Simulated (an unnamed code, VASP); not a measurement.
## ZnO in VASP and in the unnamed code

```xyz
2
Lattice="1.4332 -3.5271 0.0000 1.4332 3.5271 0.0000 0.0000 0.0000 2.8385" Properties=species:S:1:pos:R:3 pbc="T T T"
Zn    0.0000    0.0000    0.0000
O     1.4332    0.0000    1.4192
```

Alike in both runs: task relaxation of cell and atoms; functional PBEsol; dispersion D3(BJ); k mesh 10 × 10 × 9; occupations fermi-dirac, width 0.05 eV; no spin polarisation.

|  | VASP | unnamed code |
| --- | --- | --- |
| version | VASP 6.6.1 | unnamed code |
| potentials or method | VASP PAW PBE potentials, release 64 (Zn, O) | unnamed-code PAW |
| plane-wave cutoff (eV) | 600 | 420 |
| valence electrons in the cell | 18 | 18 |

VASP gave:

* gap on the k mesh at the Fermi level, each at its own relaxed structure (eV): none
* relaxed volume (Å³/atom): 11.02
* relaxed cell length with the largest relative difference (Å): 3.111

Estimate the unnamed code's values.

gap on the k mesh at the Fermi level, each at its own relaxed structure (eV): none; relaxed volume (Å³/atom): 11.05; relaxed cell length with the largest relative difference (Å): 3.130.

VASP's potentials were made for PBE, not for PBEsol. A gap of «none» marks a metal or a gap that the smearing closes.

Noted on VASP's run: the volume moved by over 15 %. Noted on the unnamed code's run: the volume moved by over 15 %; the plane-wave basis is chosen anew once the cell has moved, so the energies of steps on either side of that aren't comparable.

Run times:

|  | VASP | unnamed code |
| --- | --- | --- |
| wall time | not given | 25 s |
| run on | 1 core | 2 threads |
| processor | Intel Xeon 6975P-C (Granite Rapids) | Intel Xeon at 2.7 GHz |
| launch command | `mpirun -np 1 vasp_std > vasp.out` | `dft run input.yaml --threads 2 --pin off --max-ram 5632MiB --backend cpu --events-out ev --progress --plain --runs-dir out` |

Each run was timed once on a shared host, so it is rough. The unnamed code's time covers its whole relaxation, of 13 steps. The unnamed code was a development build.
